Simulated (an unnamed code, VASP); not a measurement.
# Two plane-wave programs on MgSe

```xyz
4
Lattice="4.1987 0.0000 0.0000 0.0000 5.9379 0.0000 0.0000 0.0000 4.1987" Properties=species:S:1:pos:R:3 pbc="T T T"
Mg    0.0000    0.0000    0.0000
Mg    2.0993    2.9689    2.0993
Se    0.0000    1.4845    2.0993
Se    2.0993    4.4534    0.0000
```

Alike in both runs: functional PBEsol; k mesh 6 × 4 × 6; occupations gaussian, width 0.02 eV; no spin polarisation.

The unnamed code relaxed the structure, and its values are those at the end. VASP's run is a single point on that final structure, the one shown.

|  | VASP | unnamed code |
| --- | --- | --- |
| version | VASP 6.6.1 | unnamed code |
| potentials or method | VASP PAW PBE potentials, release 64 (Mg, Se), cutoff 600 eV | scalar-relativistic, plane waves, PAW |
| valence electrons in the cell | 16 | 52 |

|  | VASP | unnamed code | unnamed code less VASP |
| --- | --- | --- | --- |
| gap on the k mesh at the Fermi level (eV) | 2.52 | 2.52 | -0.003 |
| least direct gap on the mesh (eV) | 2.52 | 2.52 | -0.003 |
| pressure (GPa) | 0.0 | 0.0 | 0.00 |

VASP's potentials were made for PBE, not for PBEsol. VASP's potentials hold 16 valence electrons a cell and the unnamed code's 52, so a difference there can come from the potentials and not from the codes. The unnamed code's warnings: stress scf threshold loose.

Cost of the runs:

|  | unnamed code | VASP |
| --- | --- | --- |
| wall time | 1.3 s | not given |
| run on | 4 threads | 1 core |
| processor | Intel Xeon 6975P-C (Granite Rapids) | Intel Xeon 8259CL |
| launch command | `dft run input.yaml --threads 4 --pin off --max-ram 10240MiB --backend cpu --events-out ev --progress --plain --runs-dir out` | `mpirun -np 1 vasp_std > vasp.out` |

Each time is that of a single run on a shared host, so it is rough. The unnamed code's time covers its whole relaxation. The unnamed code was a development build.
